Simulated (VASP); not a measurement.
## Si4BN3: relaxation of cell and atoms with PBE

The system is Si4BN3.

```xyz
16
Lattice="-0.0090 -0.0117 5.0428 5.9236 -0.0497 -0.0105 -0.0610 7.1363 -0.0167" Properties=species:S:1:pos:R:3 pbc="T T T"
Si   -0.1370    0.5196    4.7185
Si    6.0926    6.3205    2.1412
Si    3.9819    5.1903    4.2721
Si    1.5896    5.1756    4.4897
Si    2.9589    6.2892    1.7907
Si    3.3867    0.9205    4.3908
Si    4.7064    1.6525    1.4878
Si    0.9734    2.1537    1.8237
B    -0.1167    5.7884   -0.1942
B     2.8934    1.1752    2.7835
N     2.8618    6.5457    0.0556
N     1.7593    5.4715    2.4213
N     4.2172    5.5102    2.7566
N     0.0423    0.7421    2.5111
N     1.2357    1.6963   -0.1385
N     4.4683    1.5089   -0.0162
```

| Quantity | Value |
| --- | --- |
| Program | VASP 6.6.1 |
| Task | relaxation of cell and atoms |
| Functional | PBE |
| Potentials or basis | VASP PAW PBE potentials, release 64 (Si, B, N) |
| Cutoff | 600 eV |
| k mesh | 4 × 2 × 2 |
| Occupations | gaussian, width 0.1 eV |
| Spin | no spin polarisation |
| Dipole correction | no |
| Further INCAR settings | LREAL = Auto; ALGO = Normal; EDIFF = 1e-06; IBRION = 2; EDIFFG = -0.025; NSW = 80; ISIF = 3 |

```json
{"Relaxed volume": "13.20 Å³/atom", "Relaxed cell": "a = 5.058 Å, b = 5.862 Å, c = 7.122 Å, α = 89.81°, β = 89.02°, γ = 89.99°", "Space group after relaxing (to 0.1 Å)": "Pm (No. 6)", "Energy gained by relaxing": "881.6 meV/atom", "Ionic steps": "31", "Pressure after relaxing": "0.0 GPa", "Largest force after relaxing": "0.016 eV/Å", "Band gap on the k mesh": "0.84 eV (least direct gap 1.04 eV)"}
```

Forces on the atoms (eV/Å):
```
Si  -0.002 -0.005  0.003
Si  -0.001  0.003 -0.006
Si  -0.002  0.000  0.001
Si   0.002  0.015 -0.003
Si  -0.006 -0.002  0.011
Si  -0.004 -0.001 -0.004
Si   0.006 -0.005 -0.012
Si   0.001  0.000 -0.004
B   -0.005  0.010 -0.002
B    0.000 -0.002  0.004
N   -0.001 -0.010 -0.003
N    0.013  0.006  0.008
N    0.001 -0.003  0.011
N    0.003  0.009  0.001
N    0.004 -0.010 -0.004
N   -0.008 -0.004  0.000
```

Stress tensor (GPa, compression positive):
```
-0.01 -0.02 -0.01
-0.02  0.06  0.02
-0.01  0.02 -0.03
```

Step by step:
```
step  energy change (eV)  largest force (eV/Å)  pressure (GPa)  volume (Å³)
   1              0.0000               21.8175           19.24       213.16
   2             -0.8476                7.3444          -12.27       265.45
   3             -3.0419                6.3867          -12.26       256.58
   4             -4.7693                5.6596          -11.88       249.45
   5             -7.7426                7.1920           -6.75       230.94
   6             -7.7721                7.2930           -4.36       227.12
   7            -11.7939                3.9032           -5.82       221.79
   8            -11.8479                3.6250           -6.38       222.38
   9            -12.8169                5.1676            6.11       206.14
  10            -13.2356                3.0008            0.32       211.48
  11            -13.8079                1.6163            1.15       209.71
  12            -13.8152                1.3243            0.97       209.89
  13            -13.9869                0.8253           -0.52       211.25
  14            -13.9889                0.7859           -0.40       211.12
  15            -14.0520                0.4142            0.15       210.67
  16            -14.0539                0.5321            0.28       210.58
  17            -14.0807                0.3013            0.09       210.93
  18            -14.0810                0.3062            0.07       210.97
  19            -14.0947                0.1632           -0.26       211.28
  20            -14.0950                0.1737           -0.31       211.33
  21            -14.1004                0.1241            0.10       210.80
  22            -14.1004                0.1341            0.12       210.76
  23            -14.1029                0.0827            0.09       210.81
  24            -14.1031                0.0991            0.09       210.82
  25            -14.1045                0.0595           -0.05       211.05
  26            -14.1046                0.0600           -0.06       211.07
  27            -14.1052                0.0419            0.03       211.04
  28            -14.1052                0.0413            0.03       211.04
  29            -14.1054                0.0320            0.01       211.10
  30            -14.1054                0.0276            0.01       211.09
  31            -14.1055                0.0161            0.01       211.13
```

Final structure:
```
Si B N
1.0
     0.00024    0.04366    5.05799
     5.86154    0.01056    0.00063
     0.01081    7.12187    0.06077
Si B N
8 2 6
Direct
  0.87348 0.99977 0.09264
  0.39504 0.00055 0.85174
  0.86150 0.70468 0.72858
  0.86144 0.29755 0.72797
  0.37793 0.50025 0.90729
  0.88807 0.49951 0.14831
  0.34852 0.79530 0.27187
  0.34847 0.20240 0.27177
  0.00999 0.00088 0.81545
  0.50121 0.49920 0.18449
  0.01396 0.50037 0.90541
  0.51791 0.26909 0.78229
  0.51798 0.73241 0.78264
  0.50937 0.99960 0.09463
  0.00754 0.23075 0.21757
  0.00761 0.76770 0.21735
```

Levels at points of the mesh, in eV from the valence-band top:
```csv
k point,band 31,band 32,band 33,band 34,band 35,band 36,band 37,band 38
"(0.00, 0.00, 0.00)",-1.73,-1.50,-0.90,-0.63,1.57,1.84,2.38,2.72
"(0.50, 0.00, 0.00)",-1.67,-1.65,-1.11,-1.07,1.26,1.36,2.61,2.63
"(0.00, 0.50, 0.00)",-1.64,-1.63,-0.84,-0.81,1.62,1.65,2.90,2.91
"(0.50, 0.50, 0.00)",-2.06,-2.04,-1.52,-1.49,1.62,1.66,3.03,3.04
"(0.00, 0.00, 0.50)",-1.91,-1.60,-0.96,0.00,1.04,2.18,2.73,2.92
"(0.50, 0.00, 0.50)",-1.90,-1.86,-0.71,-0.69,0.84,0.92,2.85,2.87
"(0.00, 0.50, 0.50)",-1.34,-1.32,-0.88,-0.86,1.95,1.99,2.56,2.59
"(0.50, 0.50, 0.50)",-2.38,-2.38,-1.36,-1.34,1.75,1.79,2.99,3.02
```

Wall time 24 min on 1 thread of Intel(R) Xeon(R) 6975P-C (Granite Rapids), with other jobs on the host, peak memory 0.39 GiB.

Caveat: the k points lie up to 0.54 Å⁻¹ apart in the final cell. A k mesh can miss the band edges.
